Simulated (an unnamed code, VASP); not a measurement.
# One calculation of Cu3O2, two programs

```
Cu O
1.0
     2.95825    1.70795    2.19991
    -2.95825    1.70795    2.19991
     0.00000   -3.41589    2.19991
Cu O
3 2
Cartesian
  1.4791 0.8540 1.1000
  -1.4791 0.8540 1.1000
  0.0000 -1.7079 1.1000
  0.0000 0.0000 1.7450
  0.0000 0.0000 4.8547
```

Alike in both runs: task relaxation of cell and atoms; functional PBE; k mesh 12 × 12 × 12; occupations gaussian, width 0.1 eV; no spin polarisation.

|  | VASP | unnamed code |
| --- | --- | --- |
| version | VASP 6.6.1 | unnamed code |
| potentials or method | VASP PAW PBE potentials, release 64 (Cu, O), cutoff 600 eV | scalar-relativistic, plane waves, PAW |
| valence electrons in the cell | 45 | 69 |

|  | VASP | unnamed code | unnamed code less VASP |
| --- | --- | --- | --- |
| gap on the k mesh at the Fermi level, each at its own relaxed structure (eV) | none | none | - |
| relaxed volume (Å³/atom) | 13.38 | 13.36 | -0.020 |
| relaxed length of the cell vector where the two differ most (Å) | 4.068 | 4.065 | -0.0027 |

A gap of «none» marks a metal or a gap that the smearing closes. VASP's potentials hold 45 valence electrons a cell and the unnamed code's 69, so a difference there can come from the potentials and not from the codes.

Run times:

- unnamed code: 244 s of wall time on 1 thread of an Intel Xeon at 2.5 GHz (Skylake/Cascade Lake), started by `dft run input.yaml --threads 1 --pin off --max-ram 2560MiB --backend cpu --events-out ev --progress --plain --runs-dir out`.

Each time is that of a single run on a shared host, so it is rough. The unnamed code's time covers its whole relaxation, of 4 steps. The unnamed code was a development build. These times show the scale of the cost.
